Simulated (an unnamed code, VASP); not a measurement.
# BaTe: VASP beside the unnamed code

File INCAR:

```
SYSTEM = BaTe
  ALGO = Normal
  EDIFF = 1E-6
  ENCUT = 520
  GGA = PE
  ISIF = 2
  ISMEAR = 0
  LASPH = .True.
  LCHARG = .False.
  LREAL = .False.
  LWAVE = .False.
  NBANDS = 15
  NELM = 60
  PREC = Accurate
  SIGMA = 0.05
```

The input KPOINTS:

```
k-points
0
Gamma
  8 8 8
  0 0 0
```

The input POSCAR:

```
BaTe
1.0
    4.2649405054     -0.1018927766     -0.1018927766
   -0.1018927766      4.2649405054     -0.1018927766
   -0.1018927766     -0.1018927766      4.2649405054
Ba Te
1 1
Direct
    0.0000000000      0.0000000000      0.0000000000
    0.5000000000      0.5000000000      0.5000000000
```

Input for the unnamed code:

```yaml
crystal:
  lattice:
    - [4.2649405054, -0.1018927766, -0.1018927766]
    - [-0.1018927766, 4.2649405054, -0.1018927766]
    - [-0.1018927766, -0.1018927766, 4.2649405054]
  atoms:
    - { symbol: Ba, position: [0.0, 0.0, 0.0] }
    - { symbol: Te, position: [0.5, 0.5, 0.5] }
basis:
  ecutwfc: 420
kpoints:
  mp_grid: { grid: [8, 8, 8] }
hamiltonian:
  xc: pbe
scf:
  occupations: { method: gaussian, width: 0.05 }
output:
  forces: true
  stress: true
  eigenvalues: true
```

Alike in both runs: task single point; functional PBE; k mesh 8 × 8 × 8; occupations gaussian, width 0.05 eV; no spin polarisation.

|  | VASP | unnamed code |
| --- | --- | --- |
| version | VASP 6.6.1 | unnamed code |
| potentials or method | VASP PAW PBE potentials, release 64 (Ba_sv, Te) | scalar-relativistic, plane waves, PAW |
| plane-wave cutoff (eV) | 520 | 420 |
| valence electrons in the cell | 16 | 26 |

VASP gave:

```
gap on the k mesh at the Fermi level (eV)                     : 0.82
least direct gap on the mesh (eV)                             : 0.99
pressure (GPa)                                                : 0.3
traceless stress, the component that is largest in VASP (GPa) : 0.60
```

Question: What did the unnamed code give for the same quantities?

Answer: gap on the k mesh at the Fermi level (eV): 0.92; least direct gap on the mesh (eV): 1.09; pressure (GPa): -0.1; traceless stress, the component that is largest in VASP (GPa): 0.55.

VASP's potentials hold 16 valence electrons a cell and the unnamed code's 26, so a difference there can come from the potentials and not from the codes.

Spin-orbit coupling is off throughout.
